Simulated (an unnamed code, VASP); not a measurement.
CdTe in VASP and in the unnamed code

File INCAR:

```
  PREC = Accurate
  ENCUT = 520
  EDIFF = 1E-7
  ISMEAR = 0
  SIGMA = 0.01
  LREAL = False
  LASPH = True
  NELM = 60
  ALGO = Normal
  ISIF = 2
  LWAVE = False
  LCHARG = False
  GGA = RE
  NBANDS = 16
```

The input KPOINTS:

```
Automatic mesh
0
Gamma
  5 5 5
```

The input POSCAR:

```
CdTe
1.0
    0.0000000000      3.2050000000      3.2050000000
    3.2050000000      0.0000000000      3.2050000000
    3.2050000000      3.2050000000      0.0000000000
Cd Te
1 1
Direct
   -0.0156006240      0.0156006240      0.0156006240
    0.2500000000      0.2500000000      0.2500000000
```

Input for the unnamed code:

```yaml
crystal:
  lattice:
    - [0.0, 3.205, 3.205]
    - [3.205, 0.0, 3.205]
    - [3.205, 3.205, 0.0]
  atoms:
    - { symbol: Cd, position: [-0.015600624024961004, 0.015600624024961004, 0.015600624024961004] }
    - { symbol: Te, position: [0.25, 0.25, 0.25] }
accuracy: medium
basis:
  ecutwfc: 470.0
  xc_grid: 3
kpoints:
  mp_grid:
    grid: [5, 5, 5]
    shift: [0.0, 0.0, 0.0]
hamiltonian:
  xc: revpbe
scf:
  convergence:
    dr2_threshold: 1.0e-08
  mixing:
    algorithm: broyden
    beta: 0.2
    ndim: 12
  occupations:
    method: fixed
output:
  forces: true
```

Alike in both runs: task single point; functional revPBE; k mesh 5 × 5 × 5; no spin polarisation.

|  | VASP | unnamed code |
| --- | --- | --- |
| version | VASP 6.6.1 | unnamed code |
| potentials or method | VASP PAW PBE potentials, release 64 (Cd, Te), cutoff 520 eV | plane waves, PAW |
| occupations | gaussian, width 0.01 eV | fixed |
| valence electrons in the cell | 18 | 36 |

|  | VASP | unnamed code | unnamed code less VASP |
| --- | --- | --- | --- |
| rms of the force components (eV/Å) | 0.309 | 0.304 | -0.0044 |

VASP's potentials were made for PBE, not for revPBE. Atom by atom the forces differ by 0.004 eV/Å (rms over components). VASP's potentials hold 18 valence electrons a cell and the unnamed code's 36, so a difference there can come from the potentials and not from the codes.

Spin-orbit coupling is off throughout.
